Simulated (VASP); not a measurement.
# Bi (C2/c) in VASP: single point with LDA

Aim: the single point of Bi with LDA.

All numbers are computed with VASP 6.6.1; they aren't measurements. Logs are shortened: lines on timing, memory, paths and dates and some standing lists are left out, and cuts for length are marked.

### 1 The cell of the first run

The structure is monoclinic, space group C2/c (No. 15). The conventional cell has a = 4.539 Å, b = 7.862 Å, c = 11.829 Å, α = 90.00°, β = 90.86°, γ = 90.00°.

### 2 Single point, LDA (strain +0.0150 x Voigt [0, 0, 0, 0, 1, 0])

The input, INCAR:

```
SYSTEM = Bi
PREC = Accurate ; ENCUT = 520
EDIFF = 1E-7 ; ISMEAR = 0
SIGMA = 0.15 ; LREAL = .False.
LASPH = .True. ; NELM = 60
ALGO = Fast ; ISIF = 2
LWAVE = .False. ; LCHARG = .False.
GGA = CA ; NBANDS = 22
```

The input, KPOINTS:

```
Automatic mesh
0
Gamma
  12 12 4
  0 0 0
```

The input, POSCAR:

```
Bi
1.0
    4.5390002997      0.0000000000      0.0340425022
   -2.2695001499      3.9308895673     -0.0170212511
    0.0887175000      0.0000000000     11.8290000000
Bi
2
Direct
    0.3333333333      0.6666666667      0.2500000000
    0.6666666667      0.3333333333      0.7500000000
```

Potentials or basis: VASP PAW LDA potentials, release 64 (Bi_d).

Run with:

```sh
$ cat potpaw_LDA.64/Bi_d/POTCAR > POTCAR
$ mpirun -np 1 vasp_std > vasp.out
```

OUTCAR:

```text
SYSTEM = Bi
   PREC = Accurate
   ENCUT = 520
   EDIFF = 1E-7
   ISMEAR = 0
   LREAL = .False.
   LASPH = .True.
   NELM = 60
   ISIF = 2
   GGA = CA

 ion  position               nearest neighbor table
   1  0.333  0.667  0.250-
   2  0.667  0.333  0.750-

  LATTYP: Found a base centered monoclinic cell.
 ALAT       =     4.5391279573
 B/A-ratio  =     1.7320020957
 C/A-ratio  =     2.6060804624
 COS(beta)  =    -0.0149991563

  Lattice vectors:

 A1 = (  -2.2695001499,   3.9308895673,  -0.0170212511)
 A2 = (  -2.2695001498,  -3.9308895673,  -0.0170212511)
 A3 = (   0.0887175000,   0.0000000000,  11.8290000000)

Analysis of symmetry for initial positions (statically):
=====================================================================
 Subroutine PRICEL returns:
 Original cell was already a primitive cell.

 Routine SETGRP: Setting up the symmetry group for a
 base centered monoclinic supercell.

 Subroutine GETGRP returns: Found  4 space group operations
 (whereof  2 operations were pure point group operations)
 out of a pool of  4 trial point group operations.

The static configuration has the point symmetry S_2 .
 The point group associated with its full space group is C_2h.

Analysis of symmetry for dynamics (positions and initial velocities):
=====================================================================
 Subroutine PRICEL returns:
 Original cell was already a primitive cell.

 Routine SETGRP: Setting up the symmetry group for a
 base centered monoclinic supercell.

 Subroutine GETGRP returns: Found  4 space group operations
 (whereof  2 operations were pure point group operations)
 out of a pool of  4 trial point group operations.

The dynamic configuration has the point symmetry S_2 .
 The point group associated with its full space group is C_2h.

 Subroutine INISYM returns: Found  4 space group operations
 (whereof  2 operations are pure point group operations),
 and found     1 'primitive' translations

----------------------------------------------------------------------------------------

                                     Primitive cell

  volume of cell :     211.0448

  direct lattice vectors                    reciprocal lattice vectors
     4.539000300  0.000000000  0.034042502     0.220325223  0.127197672 -0.001652439
    -2.269500150  3.930889567 -0.017021251     0.000000000  0.254395343  0.000000000
     0.088717500  0.000000000 11.829000000    -0.000634071 -0.000000000  0.084542755

  length of vectors
     4.539127957  4.539032214 11.829332686     0.254411443  0.254395343  0.084545133

  position of ions in fractional coordinates (direct lattice)
     0.333333333  0.666666667  0.250000000
     0.666666667  0.333333333  0.750000000

  ion indices of the primitive-cell ions
   primitive index   ion index
                 1           1
                 2           2

----------------------------------------------------------------------------------------

 KPOINTS: Automatic mesh

Automatic generation of k-mesh.
 Grid dimensions read from file:
 generate k-points for:   12   12    4

 Generating k-lattice:

  Cartesian coordinates                     Fractional coordinates (reciprocal lattice)
     0.018360435  0.010599806 -0.000137703     0.083333333 -0.000000000 -0.000000000
     0.000000000  0.021199612  0.000000000     0.000000000  0.083333333  0.000000000
    -0.000158518 -0.000000000  0.021135689     0.000000000  0.000000000  0.250000000

  Length of vectors
     0.021200954  0.021199612  0.021136283

  Shift w.r.t. Gamma in fractional coordinates (k-lattice)
     0.000000000  0.000000000  0.000000000

 Subroutine IBZKPT returns following result:
 ===========================================

 Found    164 irreducible k-points:

 Following reciprocal coordinates:
            Coordinates               Weight
  0.000000  0.000000  0.000000      1.000000
  0.083333 -0.000000  0.000000      4.000000
  0.166667  0.000000  0.000000      4.000000
  0.250000 -0.000000  0.000000      4.000000
  0.333333 -0.000000  0.000000      4.000000
  0.416667 -0.000000  0.000000      4.000000
[... 16 lines left out ...]
  0.333333  0.166667  0.000000      4.000000
  0.416667  0.166667  0.000000      4.000000
 [... further k-points ...]
   k-points           NKPTS =    164   k-points in BZ     NKDIM =    164   number of bands    NBANDS=     22
   number of dos      NEDOS =    301   number of ions     NIONS =      2
   total plane-waves  NPLWV = 116640
   dimension x,y,z NGX =    36 NGY =   36 NGZ =   90
   dimension x,y,z NGXF=    72 NGYF=   72 NGZF=  180
   ions per type =               2
   NGX,Y,Z   is equivalent  to a cutoff of  13.19, 13.19, 12.65 a.u.
   NGXF,Y,Z  is equivalent  to a cutoff of  26.37, 26.37, 25.30 a.u.
 SYSTEM =  Bi
   PREC   = accura    normal or accurate (medium, high low for compatibility)
   ISTART =      0    job   : 0-new  1-cont  2-samecut
   ICHARG =      2    charge: 1-file 2-atom 10-const
   ISPIN  =      1    spin polarized calculation?
   LNONCOLLINEAR =      F non collinear calculations
   LSORBIT =      F    spin-orbit coupling
   LASPH  =      T    aspherical Exc in radial PAW
   ENCUT  =  520.0 eV  38.22 Ry    6.18 a.u.   8.44  8.44 21.99*2*pi/ulx,y,z
   NELM   =     60;   NELMIN=  2; NELMDL= -5     # of ELM steps
   EDIFF  = 0.1E-06   stopping-criterion for ELM
   LREAL  =      F    real-space projection
   EDIFFG = 0.1E-05   stopping-criterion for IOM
   NSW    =      0    number of steps for IOM
   IBRION =     -1    ionic relax: 0-MD 1-quasi-New 2-CG
   NFREE  =      0    steps in history (QN), initial steepest desc. (CG)
   ISIF   =      2    stress and relaxation
   ISYM   =      2    0-nonsym 1-usesym 2-fastsym
   POTIM  = 0.5000    time-step for ionic-motion
   TEBEG  =    0.0;   TEEND  =   0.0 temperature during run
   PSTRESS=    0.0 pullay stress
   NELECT =      30.0000    total number of electrons
   NUPDOWN=      -1.0000    fix difference up-down
   EMIN   =  10.00;   EMAX   =-10.00  energy-range for DOS
   EFERMI =   0.00;   METHOD = LEGACY
   ISMEAR =     0;   SIGMA  =   0.15  broadening in eV -4-tet -1-fermi 0-gaus
   EFERMI_NEDOS =   21; number of points for ismear=-14 and -15
   IALGO  =     68    algorithm
   IMIX   =      4    mixing-type and parameters
     AMIX     =   0.40;   BMIX     =  1.00
     AMIX_MAG =   1.60;   BMIX_MAG =  1.00
  volume/ion in A,a.u.               =     105.52       712.10
  Fermi-wavevector in a.u.,A,eV,Ry     =   0.854392  1.614566  9.932052  0.729985
  Thomas-Fermi vector in A             =   1.970981
   LORBIT       =      0    0 simple, 1 ext, 2 COOP (PROOUT), +10 PAW based schemes
   GGA     = CA    functional components
   LHFCALC =     F    Hartree Fock is set to
   AEXX    =    0.0000 exact exchange contribution
   IVDW    =     0    specifies the selected vdW correction
   LEPSILON=     F    determine dielectric tensor
   LRPA    =     F    only Hartree local field effects (RPA)
 non-spin polarized calculation
 RMM-DIIS sequential band-by-band and
 Gauss-broadening in eV      SIGMA  =   0.15
  energy-cutoff  :      520.00
  volume of cell :      211.04
 maximum number of plane-waves:      5751
 NGX is ok and might be reduce to    36

 number of electron      29.9999991 magnetization

 Free energy of the ion-electron system (eV)
  ---------------------------------------------------
  ext. energy  EPLUGINS =         0.00000000
  ---------------------------------------------------
  free energy    TOTEN  =        -3.56447472 eV

  energy without entropy =       -3.47168262  energy(sigma->0) =       -3.51807867

 E-fermi :  -1.3044     XC(G=0):  -5.6331

 val. band max:       -1.3054469608   @ k =  -0.4167  -0.0000   0.2500
 cond. band min:      -1.2948741108   @ k =  -0.4167   0.0833   0.5000
 fundamental gap:      0.0105728501
 Fermi energy:        -1.3043701988

 k-point     1 :       0.0000    0.0000    0.0000
  band No.  band energies     occupation
      1     -24.1022      2.00000
      2     -24.1022      2.00000
      3     -24.1022      2.00000
      4     -24.1022      2.00000
      5     -24.0892      2.00000
      6     -24.0892      2.00000
[... 14 lines left out ...]
     21       4.3809      0.00000
     22       4.4779      0.00000

 k-point     2 :       0.0833   -0.0000    0.0000
  band No.  band energies     occupation
      1     -24.1022      2.00000
      2     -24.1022      2.00000
      3     -24.1017      2.00000
      4     -24.1017      2.00000
      5     -24.0894      2.00000
      6     -24.0894      2.00000
[... 14 lines left out ...]
     21       4.4561      0.00000
     22       4.6325      0.00000

 k-point     3 :       0.1667    0.0000    0.0000
  band No.  band energies     occupation
      1     -24.1022      2.00000
      2     -24.1022      2.00000
      3     -24.1004      2.00000
      4     -24.1004      2.00000
      5     -24.0898      2.00000
      6     -24.0898      2.00000
[... 14 lines left out ...]
     21       4.3707      0.00000
     22       5.0767      0.00000

 k-point     4 :       0.2500   -0.0000    0.0000
  band No.  band energies     occupation
      1     -24.1023      2.00000
      2     -24.1023      2.00000
      3     -24.0986      2.00000
      4     -24.0986      2.00000
      5     -24.0904      2.00000
      6     -24.0904      2.00000
[... 14 lines left out ...]
     21       4.4394      0.00000
     22       4.9472      0.00000

 k-point     5 :       0.3333   -0.0000    0.0000
  band No.  band energies     occupation
      1     -24.1024      2.00000
      2     -24.1024      2.00000
      3     -24.0968      2.00000
      4     -24.0968      2.00000
      5     -24.0910      2.00000
      6     -24.0910      2.00000
[... 417 lines left out ...]
 k-point    22 :       0.2500    0.1667    0.0000
  band No.  band energies     occupation
      1     -24.1013      2.00000
      2     -24.1013      2.00000
      3     -24.0972      2.00000
      4     -24.0972      2.00000
      5     -24.0910      2.00000
      6     -24.0910      2.00000
[... 14 lines left out ...]
     21       4.7557      0.00000
     22       5.2499      0.00000

 k-point    23 :       0.3333    0.1667    0.0000
  band No.  band energies     occupation
      1     -24.1011      2.00000
      2     -24.1011      2.00000
      3     -24.0962      2.00000
      4     -24.0962      2.00000
      5     -24.0913      2.00000
      6     -24.0913      2.00000
[... 14 lines left out ...]
     21       4.4284      0.00000
     22       4.9814      0.00000

 k-point    24 :       0.4167    0.1667    0.0000
  band No.  band energies     occupation
      1     -24.1010      2.00000
      2     -24.1010      2.00000
      3     -24.0959      2.00000
      4     -24.0959      2.00000
      5     -24.0915      2.00000
      6     -24.0914      2.00000
[... 14 lines left out ...]
     21       4.3389      0.00000
     22       4.7604      0.00000

 [... further k-points ...]
[... 5 lines left out ...]
  --------------------------------------------------------------------------------------
  -------------------------------------------------------------------------------------
  Total       -6.8845611     -6.8856150     -0.6416676      0.0000000      0.0000000     -0.0397215
  in kB      -52.2651482    -52.2731491     -4.8713128      0.0000000      0.0000000     -0.3015513
  external PRESSURE =     -36.4698700 kB  Pullay stress =       0.0000000 kB

 VOLUME and BASIS-vectors are now :
 -----------------------------------------------------------------------------
  energy-cutoff  :      520.00
  volume of cell :      211.04
      direct lattice vectors                 reciprocal lattice vectors
     4.539000300  0.000000000  0.034042502     0.220325223  0.127197672 -0.001652439
    -2.269500150  3.930889567 -0.017021251     0.000000000  0.254395343  0.000000000
     0.088717500  0.000000000 11.829000000    -0.000634071 -0.000000000  0.084542755

 POSITION                                       TOTAL-FORCE (eV/Angst)
 -----------------------------------------------------------------------------------
      0.02218      2.62059      2.95725         0.000000     -0.000033     -0.000000
      2.33604      1.31030      8.88877        -0.000000      0.000033      0.000000
 -----------------------------------------------------------------------------------
    total drift:                                0.000000     -0.000000      0.000000

  FREE ENERGIE OF THE ION-ELECTRON SYSTEM (eV)
  ---------------------------------------------------
  free  energy   TOTEN  =        -3.5644747201 eV

  energy  without entropy=       -3.4716826198  energy(sigma->0) =       -3.51807867
```

Run time: 6.2 min. Hardware: 1 thread of Intel Xeon 6975P-C (Granite Rapids), shared host; peak memory 0.69 GiB.

Results:

```
Free energy            : -3.5645 eV
Pressure               : -3.6 GPa
Band gap on the k mesh : zero (bands 15 and 16 overlap by 2.13 eV)
```

Levels at points of the mesh, in eV from the Fermi level:
```
           k point  band 13  band 14  band 15  band 16  band 17  band 18
(0.00, 0.00, 0.00)    -0.85    -0.34     1.37     1.37     1.39     1.39
(0.50, 0.00, 0.00)    -1.41    -1.37     0.06     0.21     0.68     0.71
(0.00, 0.50, 0.00)    -1.41    -1.37     0.06     0.21     0.68     0.71
(0.00, 0.00, 0.50)    -0.62    -0.62     1.38     1.38     1.38     1.38
(0.50, 0.00, 0.50)    -1.39    -1.39     0.13     0.15     0.70     0.70
(0.00, 0.50, 0.50)    -1.39    -1.39     0.14     0.14     0.70     0.70
```

Caveat: the cell differs from its parent crystal (strain +0.0150 x Voigt [0, 0, 0, 0, 1, 0]); the cell stands under tension; spin-orbit coupling is left out, which moves the levels of the heavy elements.
